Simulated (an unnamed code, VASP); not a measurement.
**One calculation of ZnGe2, two programs**

```
CELL_PARAMETERS angstrom
5.67038 0.00000 0.00000
0.00000 5.67038 0.00000
0.00000 0.00000 4.11544
ATOMIC_POSITIONS crystal
Zn 0.00000 0.00000 0.00000
Zn 0.50000 0.50000 0.50000
Ge 0.30988 0.30988 0.00000
Ge 0.19012 0.80988 0.50000
Ge 0.69012 0.69012 0.00000
Ge 0.80988 0.19012 0.50000
```

Alike in both runs: functional PBE; k mesh 8 × 8 × 10; occupations gaussian, width 0.1 eV; no spin polarisation.

The unnamed code relaxed the structure, and its values are those at the end. VASP's run is a single point on that final structure, the one shown.

```csv
,VASP,unnamed code
version,VASP 6.6.1,unnamed code
potentials or method,"VASP PAW PBE potentials, release 64 (Zn, Ge_d)","scalar-relativistic, plane waves, PAW"
plane-wave cutoff (eV),520,420
valence electrons in the cell,80,80
```

|  | VASP | unnamed code | unnamed code less VASP |
| --- | --- | --- | --- |
| gap on the k mesh at the Fermi level (eV) | none | none | - |
| pressure (GPa) | 0.1 | 0.0 | -0.11 |

A gap of «none» marks a metal or a gap that the smearing closes. The functional is the same, so the differences come from potentials, cutoffs and numerics.

How long it took:

|  | unnamed code | VASP |
| --- | --- | --- |
| wall time | 194 s | not given |
| run on | 1 thread | 1 core |
| processor | Arm Neoverse V1 | AMD EPYC 7R43 (Zen 3) |
| launch command | `dft run input.yaml --threads 1 --pin off --max-ram 2560MiB --backend cpu --events-out ev --progress --plain --runs-dir out` | `mpirun -np 1 vasp_std > vasp.out` |

Each run was timed once on a shared host, so it is rough. The unnamed code's time covers its whole relaxation, of 5 steps. The unnamed code was a development build. These times show the scale of the cost.
